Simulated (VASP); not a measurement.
# SiO2 (Fddd) in VASP: further runs

SiO2 is run at these levels: PBE; tasks: single point, relaxation of shape and atoms at fixed volume.

Everything below comes from runs of VASP 6.6.1. Logs are shortened: lines on timing, memory, paths and dates and some standing lists are left out, and cuts for length are marked.

**1. The cell of the first run**

The structure is orthorhombic, space group Fddd (No. 70). The conventional cell has a = 4.295 Å, b = 8.749 Å, c = 14.648 Å, α = 90.00°, β = 90.00°, γ = 90.00°. Si (site symmetry 2) has 4 O at 1.54 to 1.59 Å within 2.1 Å. Within 2.1 Å of O (site symmetry -1) lie 2 Si at 1.54 Å. O (site symmetry 2) has 2 Si at 1.59 Å within 2.1 Å.

**2. Single point, PBE**

File INCAR:

```
ALGO = Normal ; EDIFF = 1E-7
ENCUT = 520 ; GGA = PE
ISIF = 2 ; ISMEAR = 0
LASPH = T ; LCHARG = F
LREAL = F ; LWAVE = F
NBANDS = 44 ; NELM = 60
PREC = Accurate ; SIGMA = 0.02
```

File KPOINTS:

```
k-points
0
Gamma
  6 6 6
```

File POSCAR:

```
SiO2
1.0
    0.0000000000      4.3745653256      7.3240962860
    2.1473119655      0.0000000000      7.3240962860
    2.1473119655      4.3745653256      0.0000000000
Si O
4 8
Direct
    0.5601756686      0.5601756686      0.9398243314
    0.3101756686      0.3101756686      0.6898243314
    0.6898243314      0.6898243314      0.3101756686
    0.9398243314      0.9398243314      0.5601756686
    0.6250000000      0.1250000000      0.6250000000
    0.6250000000      0.6250000000      0.1250000000
    0.6250000000      0.6250000000      0.6250000000
    0.1250000000      0.6250000000      0.6250000000
    0.1608488829      0.8391511171      0.1608488829
    0.8391511171      0.1608488829      0.8391511171
    0.4108488829      0.0891511171      0.4108488829
    0.0891511171      0.4108488829      0.0891511171
```

Potentials or basis: VASP PAW PBE potentials, release 64 (Si, O).

On the command line:

```
$ cat potpaw_PBE.64/Si/POTCAR potpaw_PBE.64/O/POTCAR > POTCAR
$ mpirun -np 1 vasp_std > vasp.out
```

OUTCAR:

```text
EDIFF = 1E-7
   ENCUT = 520
   GGA = PE
   ISIF = 2
   ISMEAR = 0
   LASPH = T
   LREAL = F
   NELM = 60
   PREC = Accurate

 ion  position               nearest neighbor table
   1  0.560  0.560  0.940-   6 1.54   7 1.54   9 1.59  10 1.59   4 2.78   4 2.78   3 3.09   3 3.09

   2  0.310  0.310  0.690-   5 1.54   8 1.54  11 1.59  12 1.59   3 2.78   3 2.78   4 3.09   4 3.09

   3  0.690  0.690  0.310-   6 1.54   7 1.54  11 1.59  12 1.59   2 2.78   2 2.78   1 3.09   1 3.09

   4  0.940  0.940  0.560-   5 1.54   8 1.54   9 1.59  10 1.59   1 2.78   1 2.78   2 3.09   2 3.09

   5  0.625  0.125  0.625-   2 1.54   4 1.54
   6  0.625  0.625  0.125-   1 1.54   3 1.54
   7  0.625  0.625  0.625-   1 1.54   3 1.54
   8  0.125  0.625  0.625-   2 1.54   4 1.54
   9  0.161  0.839  0.161-   4 1.59   1 1.59
  10  0.839  0.161  0.839-   4 1.59   1 1.59
  11  0.411  0.089  0.411-   2 1.59   3 1.59
  12  0.089  0.411  0.089-   2 1.59   3 1.59

  LATTYP: Found a face centered orthorhombic cell.
 ALAT       =     4.2946239310
 B/A-ratio  =     2.0372285890
 C/A-ratio  =     3.4108207860

  Lattice vectors:

 A1 = (   0.0000000000,   4.3745653256,   7.3240962860)
 A2 = (   2.1473119655,   0.0000000000,   7.3240962860)
 A3 = (   2.1473119655,   4.3745653256,   0.0000000000)

Analysis of symmetry for initial positions (statically):
=====================================================================
 Subroutine PRICEL returns:
 Original cell was already a primitive cell.

 Routine SETGRP: Setting up the symmetry group for a
 face centered orthorhombic supercell.

 Subroutine GETGRP returns: Found  8 space group operations
 (whereof  4 operations were pure point group operations)
 out of a pool of  8 trial point group operations.

The static configuration has the point symmetry D_2 .
 The point group associated with its full space group is D_2h.

Analysis of symmetry for dynamics (positions and initial velocities):
=====================================================================
 Subroutine PRICEL returns:
 Original cell was already a primitive cell.

 Routine SETGRP: Setting up the symmetry group for a
 face centered orthorhombic supercell.

 Subroutine GETGRP returns: Found  8 space group operations
 (whereof  4 operations were pure point group operations)
 out of a pool of  8 trial point group operations.

The dynamic configuration has the point symmetry D_2 .
 The point group associated with its full space group is D_2h.

 Subroutine INISYM returns: Found  8 space group operations
 (whereof  4 operations are pure point group operations),
 and found     1 'primitive' translations

----------------------------------------------------------------------------------------

                                     Primitive cell

  volume of cell :     137.5986

  direct lattice vectors                    reciprocal lattice vectors
     0.000000000  4.374565326  7.324096286    -0.232849259  0.114297070  0.068267808
     2.147311966  0.000000000  7.324096286     0.232849259 -0.114297070  0.068267808
     2.147311966  4.374565326  0.000000000     0.232849259  0.114297070 -0.068267808

  length of vectors
     8.531073097  7.632387247  4.873168422     0.268222093  0.268222093  0.268222093

  position of ions in fractional coordinates (direct lattice)
     0.560175669  0.560175669  0.939824331
     0.310175669  0.310175669  0.689824331
     0.689824331  0.689824331  0.310175669
     0.939824331  0.939824331  0.560175669
     0.625000000  0.125000000  0.625000000
     0.625000000  0.625000000  0.125000000
     0.625000000  0.625000000  0.625000000
     0.125000000  0.625000000  0.625000000
     0.160848883  0.839151117  0.160848883
     0.839151117  0.160848883  0.839151117
     0.410848883  0.089151117  0.410848883
     0.089151117  0.410848883  0.089151117

  ion indices of the primitive-cell ions
   primitive index   ion index
                 1           1
                 2           2
                 3           3
                 4           4
                 5           5
                 6           6
                 7           7
                 8           8
                 9           9
                10          10
                11          11
                12          12

----------------------------------------------------------------------------------------

 KPOINTS: k-points

Automatic generation of k-mesh.
 Grid dimensions read from file:
 generate k-points for:    6    6    6

 Generating k-lattice:

  Cartesian coordinates                     Fractional coordinates (reciprocal lattice)
    -0.038808210  0.019049512  0.011377968     0.166666667  0.000000000  0.000000000
     0.038808210 -0.019049512  0.011377968     0.000000000  0.166666667 -0.000000000
     0.038808210  0.019049512 -0.011377968     0.000000000 -0.000000000  0.166666667

  Length of vectors
     0.044703682  0.044703682  0.044703682

  Shift w.r.t. Gamma in fractional coordinates (k-lattice)
     0.000000000  0.000000000  0.000000000

 Subroutine IBZKPT returns following result:
 ===========================================

 Found     46 irreducible k-points:

 Following reciprocal coordinates:
            Coordinates               Weight
  0.000000  0.000000  0.000000      1.000000
  0.166667 -0.000000 -0.000000      8.000000
  0.333333  0.000000  0.000000      8.000000
  0.500000 -0.000000 -0.000000      4.000000
  0.166667  0.166667  0.000000      2.000000
  0.333333  0.166667  0.000000      8.000000
[... 16 lines left out ...]
 -0.166667  0.166667  0.166667      8.000000
  0.500000  0.333333  0.166667      4.000000
 [... further k-points ...]
   k-points           NKPTS =     46   k-points in BZ     NKDIM =     46   number of bands    NBANDS=     44
   number of dos      NEDOS =    301   number of ions     NIONS =     12
   total plane-waves  NPLWV = 138240
   dimension x,y,z NGX =    64 NGY =   60 NGZ =   36
   dimension x,y,z NGXF=   128 NGYF=  120 NGZF=   72
   ions per type =               4   8
   NGX,Y,Z   is equivalent  to a cutoff of  12.47, 13.07, 12.28 a.u.
   NGXF,Y,Z  is equivalent  to a cutoff of  24.94, 26.14, 24.56 a.u.
 SYSTEM =  unknown system
   PREC   = accura    normal or accurate (medium, high low for compatibility)
   ISTART =      0    job   : 0-new  1-cont  2-samecut
   ICHARG =      2    charge: 1-file 2-atom 10-const
   ISPIN  =      1    spin polarized calculation?
   LNONCOLLINEAR =      F non collinear calculations
   LSORBIT =      F    spin-orbit coupling
   LASPH  =      T    aspherical Exc in radial PAW
   ENCUT  =  520.0 eV  38.22 Ry    6.18 a.u.  15.86 14.19  9.06*2*pi/ulx,y,z
   NELM   =     60;   NELMIN=  2; NELMDL= -5     # of ELM steps
   EDIFF  = 0.1E-06   stopping-criterion for ELM
   LREAL  =      F    real-space projection
   EDIFFG = 0.1E-05   stopping-criterion for IOM
   NSW    =      0    number of steps for IOM
   IBRION =     -1    ionic relax: 0-MD 1-quasi-New 2-CG
   NFREE  =      0    steps in history (QN), initial steepest desc. (CG)
   ISIF   =      2    stress and relaxation
   ISYM   =      2    0-nonsym 1-usesym 2-fastsym
   POTIM  = 0.5000    time-step for ionic-motion
   TEBEG  =    0.0;   TEEND  =   0.0 temperature during run
   PSTRESS=    0.0 pullay stress
   NELECT =      64.0000    total number of electrons
   NUPDOWN=      -1.0000    fix difference up-down
   EMIN   =  10.00;   EMAX   =-10.00  energy-range for DOS
   EFERMI =   0.00;   METHOD = LEGACY
   ISMEAR =     0;   SIGMA  =   0.02  broadening in eV -4-tet -1-fermi 0-gaus
   EFERMI_NEDOS =   21; number of points for ismear=-14 and -15
   IALGO  =     38    algorithm
   IMIX   =      4    mixing-type and parameters
     AMIX     =   0.40;   BMIX     =  1.00
     AMIX_MAG =   1.60;   BMIX_MAG =  1.00
  volume/ion in A,a.u.               =      11.47        77.38
  Fermi-wavevector in a.u.,A,eV,Ry     =   1.268421  2.396968 21.890306  1.608892
  Thomas-Fermi vector in A             =   2.401517
   LORBIT       =      0    0 simple, 1 ext, 2 COOP (PROOUT), +10 PAW based schemes
   GGA     = PE    functional components
   LHFCALC =     F    Hartree Fock is set to
   AEXX    =    0.0000 exact exchange contribution
   IVDW    =     0    specifies the selected vdW correction
   LEPSILON=     F    determine dielectric tensor
   LRPA    =     F    only Hartree local field effects (RPA)
 non-spin polarized calculation
 Gauss-broadening in eV      SIGMA  =   0.02
  energy-cutoff  :      520.00
  volume of cell :      137.60
 maximum number of plane-waves:      3725
   NGX = 31   NGY = 29   NGZ = 19

 number of electron      64.0000012 magnetization

 Free energy of the ion-electron system (eV)
  ---------------------------------------------------
  ext. energy  EPLUGINS =         0.00000000
  ---------------------------------------------------
  free energy    TOTEN  =       -92.09529401 eV

  energy without entropy =      -92.09529401  energy(sigma->0) =      -92.09529401

 E-fermi :   2.2282     XC(G=0):  -9.6064

 val. band max:        2.1023350294   @ k =   0.0000   0.0000   0.0000
 cond. band min:       7.8268376295   @ k =   0.0000   0.0000   0.0000
 fundamental gap:      5.7245026000
 Fermi energy:         2.2281805052

 k-point     1 :       0.0000    0.0000    0.0000
  band No.  band energies     occupation
      1     -18.1355      2.00000
      2     -17.1116      2.00000
      3     -17.0438      2.00000
      4     -15.8244      2.00000
      5     -15.6994      2.00000
      6     -15.6869      2.00000
[... 36 lines left out ...]
     43      15.5654      0.00000
     44      15.7852      0.00000
[... 1040 lines left out ...]
      4     -15.9606      2.00000
      5     -15.8266      2.00000
      6     -15.7467      2.00000
[... 36 lines left out ...]
     43      15.1638      0.00000
     44      15.4783      0.00000

 [... further k-points ...]

------------------------ aborting loop because EDIFF is reached ----------------------------------------

  FORCE on cell =-STRESS in cart. coord.  units (eV):
  Direction    XX          YY          ZZ          XY          YZ          ZX
  --------------------------------------------------------------------------------------
  -------------------------------------------------------------------------------------
  Total       26.1430165     25.8899813     26.1350501      0.0000000      0.0000000      0.0000000
  in kB      304.4052853    301.4589814    304.3125258      0.0000000      0.0000000      0.0000000
  external PRESSURE =     303.3922642 kB  Pullay stress =       0.0000000 kB

 VOLUME and BASIS-vectors are now :
 -----------------------------------------------------------------------------
  energy-cutoff  :      520.00
  volume of cell :      137.60
      direct lattice vectors                 reciprocal lattice vectors
     0.000000000  4.374565326  7.324096286    -0.232849259  0.114297070  0.068267808
     2.147311966  0.000000000  7.324096286     0.232849259 -0.114297070  0.068267808
     2.147311966  4.374565326  0.000000000     0.232849259  0.114297070 -0.068267808

 POSITION                                       TOTAL-FORCE (eV/Angst)
 -----------------------------------------------------------------------------------
      3.22097      6.56185      8.20556         0.000000     -0.000000      0.069439
      2.14731      4.37457      4.54351        -0.000000     -0.000000      0.069439
      2.14731      4.37457     10.10468        -0.000000     -0.000000     -0.069439
      3.22097      6.56185     13.76673         0.000000     -0.000000     -0.069439
      1.61048      5.46821      5.49307        -0.000000     -0.000000     -0.000000
      1.61048      3.28092      9.15512         0.000000     -0.000000     -0.000000
      2.68414      5.46821      9.15512        -0.000000     -0.000000     -0.000000
      2.68414      3.28092      5.49307         0.000000     -0.000000     -0.000000
      2.14731      1.40729      7.32410        -0.000000     -0.019224     -0.000000
      2.14731      7.34184      7.32410        -0.000000      0.019224     -0.000000
      1.07366      3.59457      3.66205        -0.000000     -0.019224     -0.000000
      1.07366      0.77999      3.66205        -0.000000      0.019224     -0.000000
 -----------------------------------------------------------------------------------
    total drift:                                0.000000      0.000000      0.000000

  FREE ENERGIE OF THE ION-ELECTRON SYSTEM (eV)
  ---------------------------------------------------
  free  energy   TOTEN  =       -92.0952940052 eV

  energy  without entropy=      -92.0952940052  energy(sigma->0) =      -92.09529401
```

It took 9.4 min on 1 thread of Intel Xeon 8259CL, shared host; peak memory 0.47 GiB.

What came out:

* Free energy: -92.0953 eV
* Pressure: 30.3 GPa
* Largest force: 0.069 eV/Å
* Band gap on the k mesh: 5.72 eV

Forces on the atoms (eV/Å):
```
Si   0.000  0.000  0.069
Si   0.000  0.000  0.069
Si   0.000  0.000 -0.069
Si   0.000  0.000 -0.069
O    0.000  0.000  0.000
O    0.000  0.000  0.000
O    0.000  0.000  0.000
O    0.000  0.000  0.000
O    0.000 -0.019  0.000
O    0.000  0.019  0.000
O    0.000 -0.019  0.000
O    0.000  0.019  0.000
```

Levels at points of the mesh, in eV from the valence-band top:
```
           k point  band 28  band 29  band 30  band 31  band 32  band 33  band 34  band 35  band 36  band 37
(0.00, 0.00, 0.00)    -1.35    -0.91    -0.64    -0.12     0.00     5.72     8.13     8.19     8.40     8.98
(0.50, 0.00, 0.00)    -0.96    -0.94    -0.87    -0.60    -0.18     8.33     8.97     9.28    10.22    10.40
(0.50, 0.50, 0.00)    -1.17    -1.10    -1.10    -0.07    -0.07     6.90     6.90     8.97     8.97     8.97
(0.50, 0.00, 0.50)    -1.54    -1.51    -1.51    -0.69    -0.69     7.41     7.41     9.30     9.30     9.96
(0.00, 0.50, 0.50)    -1.70    -1.35    -1.35    -0.58    -0.58     8.16     8.16     8.29     8.29    10.36
```

Caveat: the cell stands under pressure. A k mesh can miss the band edges.

(Part 1 of 3 ends here.)
